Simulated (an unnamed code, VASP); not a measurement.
## GdB: VASP beside the unnamed code

```xyz
2
Lattice="3.2453 0.0000 0.0000 0.0000 3.2453 0.0000 0.0000 0.0000 3.2453" Properties=species:S:1:pos:R:3 pbc="T T T"
Gd    0.0000    0.0000    0.0000
B     1.6226    1.6226    1.6226
```

Change from the starting cell: species swapped into the ErIn type (Pm-3m, No. 221).

Alike in both runs: functional PBE; k mesh 18 × 18 × 18; occupations gaussian, width 0.1 eV; collinear spin.

The unnamed code relaxed the structure, and its values are those at the end. VASP's run is a single point on that final structure, the one shown.

|  | VASP | unnamed code |
| --- | --- | --- |
| version | VASP 6.6.1 | unnamed code |
| potentials or method | VASP PAW PBE potentials, release 64 (Gd, B) | scalar-relativistic, plane waves, PAW |
| plane-wave cutoff (eV) | 520 | 420 |
| valence electrons in the cell | 21 | 21 |

VASP gave:

| Quantity | Value |
| --- | --- |
| gap on the k mesh at the Fermi level (eV) | none |
| pressure (GPa) | 0.0 |
| net moment per atom (μB) | 3.52 |
| size of the moment on the site where the two differ most (μB) | 6.81 |

Q: Estimate the unnamed code's values.

A: gap on the k mesh at the Fermi level (eV): none; pressure (GPa): 0.0; net moment per atom (μB): 3.52; size of the moment on the site where the two differ most (μB): 6.94.

Site moments also hang on the region over which each program counts them. A gap of «none» marks a metal or a gap that the smearing closes. The functional is the same, so the differences come from potentials, cutoffs and numerics.

Spin-orbit coupling is off throughout.

How long it took:

|  | VASP | unnamed code |
| --- | --- | --- |
| wall time | not given | 82 s |
| run on | 1 core | 1 thread |
| processor | Intel Xeon Platinum 8488C (Sapphire Rapids) | Intel Xeon at 2.5 GHz (Skylake/Cascade Lake) |
| launch command | `mpirun -np 1 vasp_std > vasp.out` | `dft run input.yaml --threads 1 --pin off --max-ram 2560MiB --backend cpu --events-out ev --progress --plain --runs-dir out` |

Each time is that of a single run on a shared host, so it is rough. The unnamed code's time covers its whole relaxation, of 2 steps. The unnamed code was a development build.
